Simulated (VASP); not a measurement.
A run of VASP 6.6.1 is set up as follows.

INCAR

```
  ALGO = Normal
  EDIFF = 1E-7
  EDIFFG = -0.01
  ENCUT = 500
  GGA = PE
  GGA_COMPAT = F
  IBRION = 2
  ISIF = 3
  ISMEAR = 0
  LASPH = T
  LCHARG = F
  LREAL = F
  LWAVE = F
  NELM = 120
  NELMIN = 4
  NSW = 80
  PREC = Accurate
  PSTRESS = 40.0
  SIGMA = 0.01
```

The input KPOINTS:

```
k-points
0
Gamma
  6 6 6
```

POSCAR

```
Ge
1.0
    0.0000000000      2.8289100000      2.8289100000
    2.8289100000      0.0000000000      2.8289100000
    2.8289100000      2.8289100000      0.0000000000
Ge
2
Direct
    0.0000000000      0.0000000000      0.0000000000
    0.2500000000      0.2500000000      0.2500000000
```

Potentials or basis: VASP PAW PBE potentials, release 64 (Ge_d).

Run with:

```console
$ cat potpaw_PBE.64/Ge_d/POTCAR > POTCAR
$ mpirun -np 1 vasp_std > vasp.out
```

(1) What does it give for the band gap on the k mesh?

(2) Estimate the relaxed cell.

(3) Estimate the space group after relaxing (to 0.1 Å).

## Answers

(1) 0.11 eV.

(2) a = 3.990 Å, b = 3.990 Å, c = 3.990 Å, α = 60.00°, β = 60.00°, γ = 60.00°.

(3) Fd-3m (No. 227).

Caveat: the cell is relaxed towards a set pressure, so the run minimises the enthalpy, not the energy.

The PBE cell relaxation behind this (2 atoms in its input) took 33 s (wall time) on one MPI rank of Intel Xeon 8481C. The host was shared with other jobs, which can slow a run.
